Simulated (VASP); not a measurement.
A run of VASP 6.6.1:

The input INCAR:

```
SYSTEM = HPt8
PREC = Accurate
ENCUT = 520
EDIFF = 1E-6
ISMEAR = -1
SIGMA = 0.15
LREAL = Auto
LASPH = .TRUE.
NELM = 60
ALGO = Normal
ISIF = 2
LWAVE = .FALSE.
LCHARG = .TRUE.
GGA = PE
IVDW = 12
LELF = .TRUE.
LVHAR = .TRUE.
NBANDS = 96
```

File KPOINTS:

```
regular mesh
0
G
  3 3 1
  0 0 0
```

Contents of POSCAR:

```
HPt8
1.0
    5.5437170000      0.0000000000      0.0000000000
    0.0000000000      5.5437170000      0.0000000000
    0.0000000000      0.0000000000     16.8800000000
Pt H
16 2
Direct
    0.2499947238      0.2499947238      0.0592417062
    0.7500022097      0.2499947238      0.0592417062
    0.2499947238      0.7500022097      0.0592417062
    0.7500022097      0.7500022097      0.0592417062
   -0.0127892531      0.0050507629      0.1753258294
    0.4956602222     -0.0121759462      0.1750651659
   -0.0037159184      0.4773692452      0.1769253555
    0.4902847674      0.4901765368      0.1809893365
    0.2630365150      0.2570297149      0.2844609005
    0.7750034859      0.2155954209      0.2900414692
    0.2491469171      0.7540608584      0.2940284360
    0.7474587898      0.7359683043      0.2875473934
    0.0037159184      0.0032469190      0.3991706161
    0.4959668757      0.0105705252      0.4043779621
   -0.0094521419      0.4934234558      0.4039810427
    0.4843501210      0.5049680566      0.4092831754
    1.1831051260      0.6081118499      0.6835011848
    1.2059959049      0.7087663385      0.6546741706
```

Potentials or basis: VASP PAW PBE potentials, release 64 (Pt, H).

Launch:

```bash
$ cat potpaw_PBE.64/Pt/POTCAR potpaw_PBE.64/H/POTCAR > POTCAR
$ mpirun -np 1 vasp_std > vasp.out
```

Hardware: 1 thread of Intel(R) Xeon(R) 6975P-C (Granite Rapids), with other jobs on the host.

Problem. How long does it take, and how much memory?

Solution. Wall time 5.2 min on 1 thread of Intel(R) Xeon(R) 6975P-C (Granite Rapids) (shared host), peak memory 0.59 GiB. Counts: scf iterations 27, k points 5.
